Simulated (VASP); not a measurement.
Input of a VASP 6.6.1 run:

File INCAR:

```
SYSTEM = Y2Hf3O9
ALGO     = Normal         ! electronic algorithm
EDIFF    = 1E-7           ! SCF threshold, eV
ENCUT    = 520            ! plane-wave cutoff, eV
GGA      = PS             ! functional
ISIF     = 2              ! what is computed and relaxed
ISMEAR   = 0              ! smearing method
ISYM     = 0            
LASPH    = .True.         ! aspherical terms in the spheres
LCHARG   = .False.        ! write CHGCAR
LREAL    = .False.        ! projectors in reciprocal space
LWAVE    = .False.        ! write WAVECAR
NBANDS   = 66             ! bands
NELM     = 60             ! most SCF steps
PREC     = Accurate       ! precision mode
SIGMA    = 0.1            ! smearing width, eV
```

The input KPOINTS:

```
k-points
0
Gamma
  4 3 3
  0 0 0
```

The input POSCAR:

```
Y2Hf3O9
1.0
   -5.2103488902      0.0711051115      0.0261118687
   -2.6893354909      5.1322145489      2.4865987819
   -2.6146151322      2.6700520715     -5.1063667993
O Y Hf
9 2 3
Direct
    0.5893442320      0.3810428547      0.9489042999
    0.2522112243      0.5424700484      0.4406249774
    0.8145625289      0.6879549261      0.1077249219
    0.4563087869      0.8633332905      0.7290800487
    0.0992383252      0.0609393228      0.2714050905
    0.9614616485      0.8991835681      0.6984893341
    0.5197804107      0.0972996205      0.3221137825
    0.1593790468      0.3093891284      0.8802335725
    0.7814985583      0.4807634325      0.5015000301
    0.9560040100      0.0266439563      0.0018328351
    0.6052200626      0.1967747417      0.5901494199
    0.1814761754      0.3698782692      0.1950314188
    0.8516667466      0.5998569249      0.7645948554
    0.4174923559      0.7986573730      0.4323913030
```

Potentials or basis: VASP PAW PBE potentials, release 64 (O, Y_sv, Hf_pv).

The run is started by

```bash
$ cat potpaw_PBE.64/O/POTCAR potpaw_PBE.64/Y_sv/POTCAR potpaw_PBE.64/Hf_pv/POTCAR > POTCAR
$ mpirun -np 1 vasp_std > vasp.out
```

What does it give for the band gap on the k mesh?

4.21 eV (least direct gap 4.22 eV).

Predict the pressure.

-1.9 GPa.

What does it give for the largest force?

0.161 eV/Å.

Forces on the atoms (eV/Å):
```
O    0.029  0.088 -0.010
O    0.011  0.079  0.018
O    0.035 -0.032 -0.061
O   -0.041 -0.156  0.006
O   -0.131  0.022  0.004
O   -0.005 -0.149  0.009
O    0.143 -0.021 -0.016
O    0.015  0.134  0.021
O   -0.072  0.045  0.062
Y    0.000  0.006  0.002
Y    0.002 -0.007 -0.001
Hf   0.009 -0.034 -0.060
Hf   0.009 -0.019  0.023
Hf  -0.004  0.044  0.003
```

Caveat: the PAW data sets were made with another functional, which shifts forces and pressure a little; spin-orbit coupling is left out, which moves the levels of the heavy elements. A k mesh can miss the band edges.

Run time: the PBEsol single point behind this (14 atoms in its input) took 4.6 min of wall time on one MPI rank of Intel Xeon Platinum 8259CL (Skylake/Cascade Lake). The host was shared with other jobs.
